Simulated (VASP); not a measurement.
Here is a VASP 6.6.1 calculation.

The input INCAR:

```
SYSTEM = RhN
PREC = Accurate
ENCUT = 600
EDIFF = 1E-6
ISMEAR = 0
SIGMA = 0.05
LREAL = .False.
LASPH = .True.
NELM = 200
ALGO = Normal
ISIF = 2
LWAVE = .False.
LCHARG = .True.
ISPIN = 2
MAGMOM = 0.77 0.16
LORBIT = 11
LMAXMIX = 4
LDAU = .True.
LDAUTYPE = 2
LDAUL = 2 -1
LDAUU = 3 0
LDAUJ = 0 0
LDAUPRINT = 1
GGA = PE
LELF = .True.
LVHAR = .True.
NBANDS = 21
GGA_COMPAT = .False.
```

KPOINTS

```
regular mesh
0
Gamma
  7 7 7
  0 0 0
```

Contents of POSCAR:

```
RhN
1.0
    2.6663967600      0.0000000000      0.0000000000
    0.0000000000      2.6663967600      0.0000000000
    0.0000000000      0.0000000000      2.6663967600
Rh N
1 1
Direct
    0.0000000000      0.0000000000      0.0000000000
    0.5000000000      0.5000000000      0.5000000000
```

Potentials or basis: VASP PAW PBE potentials, release 64 (Rh_pv, N).

Command:

```console
$ cat potpaw_PBE.64/Rh_pv/POTCAR potpaw_PBE.64/N/POTCAR > POTCAR
$ mpirun -np 1 vasp_std > vasp.out
```

Question: What does it give for the site moments?

Answer: Rh +0.80; N +0.12 μB.

Question: What does it give for the net moment?

Answer: 0.93 μB per cell.

Eigenvalues of the final occupation matrices:
```tsv
site	spin	trace	eigenvalues
site 1 d	1	4.04	0.75 0.75 0.75 0.90 0.90
site 1 d	2	3.25	0.64 0.64 0.66 0.66 0.66
```

 The state reached can hang on the start; a lower one may exist.

The PBE+U single point behind this (2 atoms in its input) took 53 s of wall time on one MPI rank of Intel Xeon 8481C. The host was shared with other jobs, which can slow a run.
